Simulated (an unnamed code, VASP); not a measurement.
## One calculation of WC, two programs

```
CELL_PARAMETERS angstrom
2.89841 0.00000 0.00000
-1.44921 2.51010 0.00000
0.00000 0.00000 2.82761
ATOMIC_POSITIONS crystal
W 0.99740 0.99479 0.00000
C 0.70651 0.41301 0.50000
```

Change from the starting cell: mode 5 (621.9 1/cm) frozen in, largest displacement +0.200 Å.

Alike in both runs: task single point; functional PBEsol; k mesh 24 × 24 × 22; occupations gaussian, width 0.15 eV; no spin polarisation.

|  | VASP | unnamed code |
| --- | --- | --- |
| version | VASP 6.6.1 | unnamed code |
| potentials or method | VASP PAW PBE potentials, release 64 (W_sv, C) | scalar-relativistic, plane waves, PAW |
| plane-wave cutoff (eV) | 520 | 420 |
| valence electrons in the cell | 18 | 18 |

|  | VASP | unnamed code | unnamed code less VASP |
| --- | --- | --- | --- |
| gap on the k mesh at the Fermi level (eV) | none | none | - |
| pressure (GPa) | 9.4 | 8.0 | -1.37 |
| traceless stress, the component that is largest in VASP (GPa) | -12.15 | -11.73 | +0.413 |
| rms of the force components (eV/Å) | 2.209 | 2.191 | -0.0176 |

VASP's potentials were made for PBE, not for PBEsol. Atom by atom the forces differ by 0.018 eV/Å (rms over components). A gap of «none» marks a metal or a gap that the smearing closes.

Spin-orbit coupling is off throughout.

Cost of the runs:

- unnamed code: 23 s of wall time on 2 threads of an Intel Xeon Platinum 8259CL (Skylake/Cascade Lake), started by `dft run input.yaml --threads 2 --pin off --max-ram 5120MiB --backend cpu --events-out ev --progress --plain --runs-dir out`.

Each run was timed once on a shared host, so it is rough. A time includes anything else that the run computed. The unnamed code was a development build.
